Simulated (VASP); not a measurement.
The system is MoS2.

```xyz
3
Lattice="1.5800 0.9122 6.1500 -1.5800 0.9122 6.1500 0.0000 -1.8244 6.1500" Properties=species:S:1:pos:R:3 pbc="T T T"
Mo    0.0000    0.0000    0.0000
S     0.0000    0.0000    7.6936
S     0.0000    0.0000    4.6125
```

Base run:

| Item | Value |
| --- | --- |
| Program | VASP 6.6.1 |
| Functional | PBEsol |
| Potentials or basis | VASP PAW PBE potentials, release 64 (Mo_sv, S) |
| Cutoff | 520 eV |
| k mesh | 10 × 10 × 10 |
| Occupations | fermi-dirac, width 0.05 eV |
| Spin | no spin polarisation |
| Hubbard terms | Mo d U = 6.0 eV |

Its results: band gap on the k mesh 0.98 eV (least direct gap 1.83 eV); pressure 4.2 GPa; largest force 0.694 eV/Å.

Problem. The run is repeated on the same cell with these changes: hubbard terms from Mo d U = 6.0 eV to Mo d U = 4.0 eV; further incar settings from ALGO = Normal; EDIFF = 1e-06; NBANDS = 20 to ALGO = Normal; EDIFF = 1e-07; NBANDS = 20. What comes out?

Solution. Band gap on the k mesh 0.95 eV (least direct gap 1.90 eV); pressure 2.8 GPa; largest force 0.537 eV/Å.

Caveats: the PAW data sets were made with another functional, which shifts forces and pressure a little; the cell stands under pressure (at least some runs).

A k mesh can miss the band edges.

Time and hardware: of two timed runs behind this (PBEsol+U single point; inputs of 3 atoms), the shorter needed 2.9 min of wall time and the longer 3 min, on one MPI rank of Intel Xeon 6975P-C (Granite Rapids). Launch command: `mpirun -np 1 vasp_std > vasp.out`. The hosts were shared with other jobs, which can slow a run.
